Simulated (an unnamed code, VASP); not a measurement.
This is a calculation of Se for VASP 6.6.1.

The input INCAR:

```
ALGO = Normal
EDIFF = 1E-6
EDIFFG = -0.01
ENCUT = 600
GGA = RP
IBRION = 2
ISIF = 3
ISMEAR = -1
LASPH = T
LCHARG = F
LREAL = F
LWAVE = F
NELM = 80
NSW = 60
PREC = Accurate
SIGMA = 0.05
```

File KPOINTS:

```
k-points
0
Gamma
  7 7 6
```

POSCAR

```
Se
1.0
    4.3662000000      0.0000000000      0.0000000000
   -2.1831000000      3.7812401180      0.0000000000
    0.0000000000      0.0000000000      4.9536000000
Se
3
Direct
    0.7746000000      0.7746000000      0.0000000000
    0.0000000000      0.2254000000      0.6666666667
    0.2254000000      0.0000000000      0.3333333333
```

Potentials or basis: VASP PAW PBE potentials, release 64 (Se).

Command:

```bash
$ cat potpaw_PBE.64/Se/POTCAR > POTCAR
$ mpirun -np 1 vasp_std > vasp.out
```

Task: Set up the same calculation for the unnamed code. Potentials there: unnamed-code PAW.

Result: As run (the cutoff follows the program's own potentials):

The input input.yaml:

```yaml
crystal:
  lattice:
    - [4.3662, 0.0, 0.0]
    - [-2.1831, 3.781240118, 0.0]
    - [0.0, 0.0, 4.9536]
  atoms:
    - { symbol: Se, position: [0.7746, 0.7746, 0.0] }
    - { symbol: Se, position: [0.0, 0.2254, 0.6666666667] }
    - { symbol: Se, position: [0.2254, 0.0, 0.3333333333] }
hamiltonian:
  xc: rpbe
  pseudopotentials: { kind: paw }
kpoints:
  mp_grid: { grid: [7, 7, 6] }
scf:
  occupations: { method: fermi_dirac, width: 0.05 }
output:
  forces: true
  stress: true
relax:
  f_tol: 0.01
  max_steps: 40
  cell: { stress_tol: 0.05 }
```

Potentials or basis: unnamed-code PAW.

The run is started by

```sh
$ dft run input.yaml --threads 2 --pin off --max-ram 5632MiB --backend cpu --events-out ev --progress --plain --runs-dir out
```

Both were run:

|  | VASP | unnamed code | unnamed code less VASP |
| --- | --- | --- | --- |
| relaxed volume (Å³/atom) | 52.32 | 54.28 | +1.955 |
| relaxed cell length with the largest relative difference (Å) | 6.017 | 6.130 | +0.1122 |

VASP's potentials were made for PBE, not for RPBE. VASP's potentials hold 18 valence electrons a cell and the unnamed code's 48, so a difference there can come from the potentials and not from the codes.

Noted on VASP's run: the volume moved by over 15 %. Noted on the unnamed code's run: the volume moved by over 15 %; odd divisions of the mesh miss points on the zone boundary, where band edges often lie, so the gap on the mesh can be too wide; the plane-wave basis is chosen anew once the cell has moved, so the energies of steps on either side of that aren't comparable.

Run times:

- unnamed code: 221 s of wall time on 2 threads of an Intel Xeon at 2.5 GHz (Skylake/Cascade Lake), started by `dft run input.yaml --threads 2 --pin off --max-ram 5632MiB --backend cpu --events-out ev --progress --plain --runs-dir out`.

Each time is that of a single run on a host shared with other jobs, which can slow it. The unnamed code's time covers its whole relaxation, of 20 steps. The unnamed code was a development build. These times show the scale of the cost.
